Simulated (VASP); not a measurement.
# AlAs (F-43m) in VASP: notebook

AlAs is run at these levels: TB-mBJ, LDA; tasks: band structure, elastic constants, vibrations by perturbation theory.

Program: VASP 6.6.1. These are calculated values, not measurements. Logs are shortened: lines on timing, memory, paths and dates and some standing lists are left out, and cuts for length are marked.

### 1 The cell of the first run

Symmetry: F-43m, No. 216, cubic system. The conventional cell has a = 5.661 Å, b = 5.661 Å, c = 5.661 Å, α = 90.00°, β = 90.00°, γ = 90.00°. As (site symmetry -43m) has 4 Al at 2.45 Å within 3.2 Å. Within 3.2 Å of Al (site symmetry -43m) lie 4 As at 2.45 Å.

### 2 Band structure, TB-mBJ

File POSCAR:

```
AlAs
1.0
    0.0000000000      2.8304000000      2.8304000000
    2.8304000000      0.0000000000      2.8304000000
    2.8304000000      2.8304000000      0.0000000000
As Al
1 1
Direct
    0.7500000000      0.7500000000      0.7500000000
    0.0000000000      0.0000000000      0.0000000000
```

File INCAR.step1:

```
SYSTEM = AlAs
ISMEAR = 0
SIGMA = 0.03
LWAVE = .TRUE.
LCHARG = .FALSE.
NBANDS = 26
PREC = Accurate
LASPH = .TRUE.
LREAL = .FALSE.
ALGO = Normal
EDIFF = 1E-7
NELM = 120
GGA_COMPAT = .FALSE.
ENCUT = 480
EFERMI = MIDGAP
GGA = PE
```

File INCAR.step2:

```
SYSTEM = AlAs
METAGGA = MBJ
ISMEAR = 0
SIGMA = 0.03
LWAVE = .FALSE.
LCHARG = .FALSE.
NBANDS = 26
PREC = Accurate
LASPH = .TRUE.
LREAL = .FALSE.
ALGO = Normal
EDIFF = 1E-7
NELM = 120
GGA_COMPAT = .FALSE.
ENCUT = 480
EFERMI = MIDGAP
LMIXTAU = .TRUE.
ISTART = 1
```

File KPOINTS:

```
Automatic mesh
0
Gamma
  11 11 11
  0 0 0
```

File KPOINTS_OPT:

```
path GXWKGLUWLK,UX
32
line-mode
reciprocal
 0.0000000000  0.0000000000  0.0000000000  G
 0.5000000000  0.0000000000  0.5000000000  X

 0.5000000000  0.0000000000  0.5000000000  X
 0.5000000000  0.2500000000  0.7500000000  W

 0.5000000000  0.2500000000  0.7500000000  W
 0.3750000000  0.3750000000  0.7500000000  K

 0.3750000000  0.3750000000  0.7500000000  K
 0.0000000000  0.0000000000  0.0000000000  G

 0.0000000000  0.0000000000  0.0000000000  G
 0.5000000000  0.5000000000  0.5000000000  L

 0.5000000000  0.5000000000  0.5000000000  L
 0.6250000000  0.2500000000  0.6250000000  U

 0.6250000000  0.2500000000  0.6250000000  U
 0.5000000000  0.2500000000  0.7500000000  W

 0.5000000000  0.2500000000  0.7500000000  W
 0.5000000000  0.5000000000  0.5000000000  L

 0.5000000000  0.5000000000  0.5000000000  L
 0.3750000000  0.3750000000  0.7500000000  K

 0.6250000000  0.2500000000  0.6250000000  U
 0.5000000000  0.0000000000  0.5000000000  X
```

Potentials or basis: VASP PAW PBE potentials, release 64 (As, Al).

Started as:

```
$ cat potpaw_PBE.64/As/POTCAR potpaw_PBE.64/Al/POTCAR > POTCAR
$ cp INCAR.step1 INCAR
$ mpirun -np 1 vasp_std > vasp.out
$ cp INCAR.step2 INCAR
$ mpirun -np 1 vasp_std > vasp.out
```

OUTCAR:

```text
SYSTEM = AlAs
   METAGGA = MBJ
   ISMEAR = 0
   PREC = Accurate
   LASPH = .TRUE.
   LREAL = .FALSE.
   EDIFF = 1E-7
   NELM = 120
   ENCUT = 480
   EFERMI = MIDGAP
   ISTART = 1

 ion  position               nearest neighbor table
   1  0.750  0.750  0.750-   2 2.45   2 2.45   2 2.45   2 2.45
   2  0.000  0.000  0.000-   1 2.45   1 2.45   1 2.45   1 2.45

  LATTYP: Found a face centered cubic cell.
 ALAT       =     5.6608000000

  Lattice vectors:

 A1 = (   0.0000000000,   2.8304000000,   2.8304000000)
 A2 = (   2.8304000000,   0.0000000000,   2.8304000000)
 A3 = (   2.8304000000,   2.8304000000,   0.0000000000)

Analysis of symmetry for initial positions (statically):
=====================================================================
 Subroutine PRICEL returns:
 Original cell was already a primitive cell.

 Routine SETGRP: Setting up the symmetry group for a
 face centered cubic supercell.

 Subroutine GETGRP returns: Found 24 space group operations
 (whereof 24 operations were pure point group operations)
 out of a pool of 48 trial point group operations.

The static configuration has the point symmetry T_d .

Analysis of symmetry for dynamics (positions and initial velocities):
=====================================================================
 Subroutine PRICEL returns:
 Original cell was already a primitive cell.

 Routine SETGRP: Setting up the symmetry group for a
 face centered cubic supercell.

 Subroutine GETGRP returns: Found 24 space group operations
 (whereof 24 operations were pure point group operations)
 out of a pool of 48 trial point group operations.

The dynamic configuration has the point symmetry T_d .

 Subroutine INISYM returns: Found 24 space group operations
 (whereof 24 operations are pure point group operations),
 and found     1 'primitive' translations

----------------------------------------------------------------------------------------

                                     Primitive cell

  volume of cell :      45.3496

  direct lattice vectors                    reciprocal lattice vectors
     0.000000000  2.830400000  2.830400000    -0.176653477  0.176653477  0.176653477
     2.830400000  0.000000000  2.830400000     0.176653477 -0.176653477  0.176653477
     2.830400000  2.830400000  0.000000000     0.176653477  0.176653477 -0.176653477

  length of vectors
     4.002790067  4.002790067  4.002790067     0.305972797  0.305972797  0.305972797

  position of ions in fractional coordinates (direct lattice)
     0.750000000  0.750000000  0.750000000
     0.000000000  0.000000000  0.000000000

  ion indices of the primitive-cell ions
   primitive index   ion index
                 1           1
                 2           2

----------------------------------------------------------------------------------------

 KPOINTS: Automatic mesh

Automatic generation of k-mesh.
 Grid dimensions read from file:
 generate k-points for:   11   11   11

 Generating k-lattice:

  Cartesian coordinates                     Fractional coordinates (reciprocal lattice)
    -0.016059407  0.016059407  0.016059407     0.090909091  0.000000000  0.000000000
     0.016059407 -0.016059407  0.016059407     0.000000000  0.090909091  0.000000000
     0.016059407  0.016059407 -0.016059407     0.000000000  0.000000000  0.090909091

  Length of vectors
     0.027815709  0.027815709  0.027815709

  Shift w.r.t. Gamma in fractional coordinates (k-lattice)
     0.000000000  0.000000000  0.000000000

 Subroutine IBZKPT returns following result:
 ===========================================

 Found     56 irreducible k-points:

 Following reciprocal coordinates:
            Coordinates               Weight
  0.000000  0.000000  0.000000      1.000000
  0.090909  0.000000  0.000000      8.000000
  0.181818  0.000000  0.000000      8.000000
  0.272727  0.000000  0.000000      8.000000
  0.363636  0.000000  0.000000      8.000000
  0.454545  0.000000  0.000000      8.000000
[... 16 lines left out ...]
 -0.272727  0.181818  0.000000     24.000000
 -0.181818  0.181818  0.000000     12.000000
 [... further k-points ...]
   k-points           NKPTS =     56   k-points in BZ     NKDIM =     56   number of bands    NBANDS=     26
   number of dos      NEDOS =    301   number of ions     NIONS =      2
   total plane-waves  NPLWV =  27000
   dimension x,y,z NGX =    30 NGY =   30 NGZ =   30
   dimension x,y,z NGXF=    60 NGYF=   60 NGZF=   60
   ions per type =               1   1
   NGX,Y,Z   is equivalent  to a cutoff of  12.46, 12.46, 12.46 a.u.
   NGXF,Y,Z  is equivalent  to a cutoff of  24.92, 24.92, 24.92 a.u.
 SYSTEM =  AlAs
   PREC   = accura    normal or accurate (medium, high low for compatibility)
   ISTART =      1    job   : 0-new  1-cont  2-samecut
   ICHARG =      0    charge: 1-file 2-atom 10-const
   ISPIN  =      1    spin polarized calculation?
   LNONCOLLINEAR =      F non collinear calculations
   LSORBIT =      F    spin-orbit coupling
   LASPH  =      T    aspherical Exc in radial PAW
   ENCUT  =  480.0 eV  35.28 Ry    5.94 a.u.   7.15  7.15  7.15*2*pi/ulx,y,z
   NELM   =    120;   NELMIN=  2; NELMDL=  0     # of ELM steps
   EDIFF  = 0.1E-06   stopping-criterion for ELM
   LREAL  =      F    real-space projection
   EDIFFG = 0.1E-05   stopping-criterion for IOM
   NSW    =      0    number of steps for IOM
   IBRION =     -1    ionic relax: 0-MD 1-quasi-New 2-CG
   NFREE  =      0    steps in history (QN), initial steepest desc. (CG)
   ISIF   =      2    stress and relaxation
   ISYM   =      2    0-nonsym 1-usesym 2-fastsym
   POTIM  = 0.5000    time-step for ionic-motion
   TEBEG  =    0.0;   TEEND  =   0.0 temperature during run

   SCALEE = 1.0000    scale energy and forces
   PSTRESS=    0.0 pullay stress
   NELECT =       8.0000    total number of electrons
   NUPDOWN=      -1.0000    fix difference up-down
   EMIN   =  10.00;   EMAX   =-10.00  energy-range for DOS
   EFERMI =   0.00;   METHOD = MIDGAP
   ISMEAR =     0;   SIGMA  =   0.03  broadening in eV -4-tet -1-fermi 0-gaus
   EFERMI_NEDOS =   21; number of points for ismear=-14 and -15
   IALGO  =     38    algorithm
   IMIX   =      4    mixing-type and parameters
     AMIX     =   0.40;   BMIX     =  1.00
     AMIX_MAG =   1.60;   BMIX_MAG =  1.00
  volume/ion in A,a.u.               =      22.67       153.02
  Fermi-wavevector in a.u.,A,eV,Ry     =   0.918150  1.735052 11.469706  0.843000
  Thomas-Fermi vector in A             =   2.043199
   LORBIT       =      0    0 simple, 1 ext, 2 COOP (PROOUT), +10 PAW based schemes
   METAGGA = MBJ    functional components
   LHFCALC =     F    Hartree Fock is set to
   AEXX    =    0.0000 exact exchange contribution

     CMBJ =    1.0000
   IVDW    =     0    specifies the selected vdW correction
   LEPSILON=     F    determine dielectric tensor
   LRPA    =     F    only Hartree local field effects (RPA)

   CSHIFT  =0.1000    complex shift for real part using Kramers Kronig

   OMEGAMAX=  -1.0    maximum frequency
 non-spin polarized calculation
 Gauss-broadening in eV      SIGMA  =   0.03
  energy-cutoff  :      480.00
  volume of cell :       45.35
 maximum number of plane-waves:      1093
 NGX is ok and might be reduce to    30
   NGX = 15   NGY = 15   NGZ = 15

 number of electron       8.0000000 magnetization

 Free energy of the ion-electron system (eV)
  ---------------------------------------------------
  ext. energy  EPLUGINS =         0.00000000
  ---------------------------------------------------
  free energy    TOTEN  =       138.29702842 eV

  energy without entropy =      138.29702842  energy(sigma->0) =      138.29702842

 E-fermi :   4.7149     XC(G=0):  -7.7563

 val. band max:        3.6148884373   @ k =   0.0000   0.0000   0.0000
 cond. band min:       5.8149499276   @ k =   0.4545   0.4545   0.0000
 fundamental gap:      2.2000614903
 Fermi energy:         4.7149191824

 k-point     1 :       0.0000    0.0000    0.0000
  band No.  band energies     occupation
      1      -8.0510      2.00000
      2       3.6149      2.00000
      3       3.6149      2.00000
      4       3.6149      2.00000
      5       6.5797      0.00000
      6       8.3777      0.00000
[... 8 lines left out ...]
     15      19.6350      0.00000
     16      28.6495      0.00000

 k-point     2 :       0.0909    0.0000    0.0000
  band No.  band energies     occupation
      1      -7.9707      2.00000
      2       2.8550      2.00000
      3       3.5309      2.00000
      4       3.5309      2.00000
      5       7.0438      0.00000
      6       8.5390      0.00000
[... 8 lines left out ...]
     15      20.3397      0.00000
     16      26.8974      0.00000

 k-point     3 :       0.1818    0.0000    0.0000
  band No.  band energies     occupation
      1      -7.7387      2.00000
      2       1.4856      2.00000
      3       3.3301      2.00000
      4       3.3301      2.00000
      5       7.1246      0.00000
      6       8.8723      0.00000
[... 8 lines left out ...]
     15      21.9272      0.00000
     16      24.2079      0.00000

 k-point     4 :       0.2727    0.0000    0.0000
  band No.  band energies     occupation
      1      -7.3873      2.00000
      2       0.1427      2.00000
      3       3.1065      2.00000
      4       3.1065      2.00000
      5       6.8413      0.00000
      6       9.0326      0.00000
[... 8 lines left out ...]
     15      21.7949      0.00000
     16      21.7949      0.00000

 k-point     5 :       0.3636    0.0000    0.0000
  band No.  band energies     occupation
      1      -6.9926      2.00000
      2      -0.9518      2.00000
      3       2.9292      2.00000
      4       2.9292      2.00000
      5       6.5867      0.00000
      6       8.9421      0.00000
[... 8 lines left out ...]
     15      21.2485      0.00000
     16      22.5229      0.00000

 k-point     6 :       0.4545    0.0000    0.0000
  band No.  band energies     occupation
      1      -6.7048      2.00000
      2      -1.5984      2.00000
      3       2.8337      2.00000
      4       2.8337      2.00000
      5       6.4488      0.00000
      6       8.8296      0.00000
[... 8 lines left out ...]
     15      22.9335      0.00000
     16      24.9574      0.00000
[... 267 lines left out ...]
 k-point    21 :      -0.4545    0.1818    0.0000
  band No.  band energies     occupation
      1      -6.4758      2.00000
      2      -1.4634      2.00000
      3       1.4073      2.00000
      4       2.4192      2.00000
      5       7.2003      0.00000
      6       9.0993      0.00000
[... 8 lines left out ...]
     15      23.1013      0.00000
     16      23.7542      0.00000

 k-point    22 :      -0.3636    0.1818    0.0000
  band No.  band energies     occupation
      1      -6.5807      2.00000
      2      -1.2505      2.00000
      3       1.2933      2.00000
      4       2.6313      2.00000
      5       7.4110      0.00000
      6       9.1309      0.00000
[... 8 lines left out ...]
     15      20.9508      0.00000
     16      23.5213      0.00000

 k-point    23 :      -0.2727    0.1818    0.0000
  band No.  band energies     occupation
      1      -6.9006      2.00000
      2      -0.5715      2.00000
      3       1.4056      2.00000
      4       2.9181      2.00000
      5       7.7228      0.00000
      6       9.2539      0.00000
[... 8 lines left out ...]
     15      21.8934      0.00000
     16      22.6067      0.00000

 k-point    24 :      -0.1818    0.1818    0.0000
  band No.  band energies     occupation
      1      -7.2676      2.00000
      2       0.2637      2.00000
      3       1.8489      2.00000
      4       3.2040      2.00000
      5       7.9490      0.00000
      6       9.0277      0.00000
[... 8 lines left out ...]
     15      21.4929      0.00000
     16      23.7285      0.00000

 [... further k-points ...]

 [bands above 16 left out]

------------------------ aborting loop because EDIFF is reached ----------------------------------------

  FORCE on cell =-STRESS in cart. coord.  units (eV):
  Direction    XX          YY          ZZ          XY          YZ          ZX
  --------------------------------------------------------------------------------------
  -------------------------------------------------------------------------------------
  Total       31.9817181     31.9817181     31.9817181      0.0000000      0.0000000     -0.0000000
  in kB     1129.8971955   1129.8971955   1129.8971955      0.0000000      0.0000000     -0.0000000
  external PRESSURE =    1129.8971955 kB  Pullay stress =       0.0000000 kB

 VOLUME and BASIS-vectors are now :
 -----------------------------------------------------------------------------
  energy-cutoff  :      480.00
  volume of cell :       45.35
      direct lattice vectors                 reciprocal lattice vectors
     0.000000000  2.830400000  2.830400000    -0.176653477  0.176653477  0.176653477
     2.830400000  0.000000000  2.830400000     0.176653477 -0.176653477  0.176653477
     2.830400000  2.830400000  0.000000000     0.176653477  0.176653477 -0.176653477

 POSITION                                       TOTAL-FORCE (eV/Angst)
 -----------------------------------------------------------------------------------
      4.24560      4.24560      4.24560        -0.000000     -0.000000     -0.000000
      0.00000      0.00000      0.00000         0.000000      0.000000      0.000000
 -----------------------------------------------------------------------------------
    total drift:                                0.000000      0.000000      0.000001

  FREE ENERGIE OF THE ION-ELECTRON SYSTEM (eV)
  ---------------------------------------------------
  free  energy   TOTEN  =       138.2970284204 eV

  energy  without entropy=      138.2970284204  energy(sigma->0) =      138.29702842

    CMBJ =    1.1820
```

Run time: 2.7 min. Hardware: 1 thread of Intel Xeon 6975P-C (Granite Rapids), shared host; peak memory 0.23 GiB.

What came out:

```
Band gap on the k mesh  : 2.20 eV (least direct gap 2.96 eV)
Band gap along the path : 2.16 eV (least direct gap 2.96 eV)
```

Levels at the corners of the path, in eV from the valence-band top:
```csv
point,band 1,band 2,band 3,band 4,band 5,band 6,band 7,band 8
Γ,-11.67,0.00,0.00,0.00,2.96,4.76,4.76,4.76
X,-9.73,-5.20,-2.07,-2.07,2.16,2.84,11.25,11.25
X,-9.73,-5.20,-2.07,-2.07,2.16,2.84,11.25,11.25
W,-9.70,-4.87,-2.98,-2.61,4.89,6.11,6.42,6.50
W,-9.70,-4.87,-2.98,-2.61,4.89,6.11,6.42,6.50
K,-9.77,-4.95,-3.19,-1.71,2.89,5.48,8.79,9.10
K,-9.77,-4.95,-3.19,-1.71,2.89,5.48,8.79,9.10
Γ,-11.67,0.00,0.00,0.00,2.96,4.76,4.76,4.76
Γ,-11.67,0.00,0.00,0.00,2.96,4.76,4.76,4.76
L,-10.28,-5.30,-0.79,-0.79,2.82,5.20,5.20,8.68
L,-10.28,-5.30,-0.79,-0.79,2.82,5.20,5.20,8.68
U,-9.77,-4.95,-3.19,-1.71,2.89,5.48,8.79,9.10
U,-9.77,-4.95,-3.19,-1.71,2.89,5.48,8.79,9.10
W,-9.70,-4.87,-2.98,-2.61,4.89,6.11,6.42,6.50
W,-9.70,-4.87,-2.98,-2.61,4.89,6.11,6.42,6.50
L,-10.28,-5.30,-0.79,-0.79,2.82,5.20,5.20,8.68
L,-10.28,-5.30,-0.79,-0.79,2.82,5.20,5.20,8.68
K,-9.77,-4.95,-3.19,-1.71,2.89,5.48,8.79,9.10
U,-9.77,-4.95,-3.19,-1.71,2.89,5.48,8.79,9.10
X,-9.73,-5.20,-2.07,-2.07,2.16,2.84,11.25,11.25
```

### 3 Elastic constants, LDA

File INCAR:

```
PREC = Accurate
ENCUT = 500
EDIFF = 1E-8
ISMEAR = -1
SIGMA = 0.05
LREAL = F
LASPH = T
NELM = 120
ALGO = Normal
ISIF = 3
LWAVE = F
LCHARG = F
GGA = CA
NBANDS = 11
IBRION = 6
NFREE = 2
POTIM = 0.015
NSW = 1
GGA_COMPAT = F
```

File KPOINTS:

```
regular mesh
0
Gamma
  6 6 6
```

POSCAR is that of step 2.

Potentials or basis: VASP PAW LDA potentials, release 64 (As, Al).

Started as:

```
$ cat potpaw_LDA.64/As/POTCAR potpaw_LDA.64/Al/POTCAR > POTCAR
$ mpirun -np 1 vasp_std > vasp.out
```

Run time: 2.6 min. Hardware: 1 thread of Intel Xeon Platinum 8488C (Sapphire Rapids), shared host; peak memory 0.19 GiB.

Results (log left out):

| Property | Result |
| --- | --- |
| Elastic constants C11, C12, C44 | 109, 53, 53 GPa |
| Voigt bulk modulus | 72 GPa |
| Highest phonon frequency at Γ, LO-TO splitting left out | 354 cm⁻¹ |

Phonon frequencies in cm⁻¹ (negative: imaginary):
```csv
q point,frequencies
"(0.000, 0.000, 0.000)",0 0 0 354 354 354
```

Elastic tensor in Voigt notation (GPa, in the Cartesian axes of the cell as first typed):
```
109  53  53   0   0   0
 53 109  53   0   0   0
 53  53 109   0   0   0
  0   0   0  53   0   0
  0   0   0   0  53   0
  0   0   0   0   0  53
```

Clamped-ion elastic tensor (GPa):
```
109  53  53   0   0   0
 53 109  53   0   0   0
 53  53 109   0   0   0
  0   0   0  76   0   0
  0   0   0   0  76   0
  0   0   0   0   0  76
```

Note on the elastic constants: the cell is under a tension of 0.89 GPa (a pressure of −0.89 GPa), the mean of the first three numbers on OUTCAR's first "in kB" line. That line isn't among those quoted here. VASP's IBRION = 6 tables leave the pressure out of the nine constants of the upper-left block (C11, C12, …, C33). This is a convention, and it matters only for a stressed cell: the moduli and the test of stability need the slopes of stress against strain, which include it. So 0.89 GPa was taken from those nine, and the others, such as C44, are unchanged. That makes C11 109 GPa in place of 110, and the Voigt bulk modulus 72 GPa in place of 73.

(Part 1 of 2 ends here.)
